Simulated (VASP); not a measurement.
Si:

```xyz
1
Lattice="2.5323 0.0000 0.0000 0.0000 2.5323 0.0000 0.0000 0.0000 2.5323" Properties=species:S:1:pos:R:3 pbc="T T T"
Si    0.0000    0.0000    0.0000
```

This isn't the form of Si at room conditions, which is diamond.

Base run:

| Property | Result |
| --- | --- |
| Program | VASP 6.6.1 |
| Functional | PBEsol |
| Potentials or basis | VASP PAW PBE potentials, release 64 (Si) |
| Cutoff | 400 eV |
| k mesh | 14 × 14 × 14 |
| Occupations | fermi-dirac, width 0.03 eV |
| Spin | no spin polarisation |

Its results: band gap on the k mesh zero (bands 2 and 3 overlap by 10.32 eV); pressure -2.2 GPa.

Q: After a change of settings the same cell gave: band gap on the k mesh zero (bands 2 and 3 overlap by 10.92 eV); pressure -0.8 GPa. Which change was it?
A. cutoff from 400 eV to 500 eV; further incar settings from ALGO = Normal; EDIFF = 1e-08; NBANDS = 8 to ALGO = Normal; EDIFF = 1e-06; NBANDS = 8
B. functional from PBEsol to LDA; potentials or basis from VASP PAW PBE potentials, release 64 (Si) to VASP PAW LDA potentials, release 64 (Si)
C. functional from PBEsol to r2SCAN; cutoff from 400 eV to 440 eV

A: C.

Caveats: the PAW data sets were made with another functional, which shifts forces and pressure a little.

Run times: 5 timed runs behind this needed 6.2 to 32 s of wall time each (median 9.3 s), on one MPI rank of Intel Xeon 6975P-C (Granite Rapids). Among them: PBE single point, 6.2 s; r2SCAN single point, 29 s. Launch command: `mpirun -np 1 vasp_std > vasp.out`. This isn't a like-for-like benchmark. The hosts were shared with other jobs.
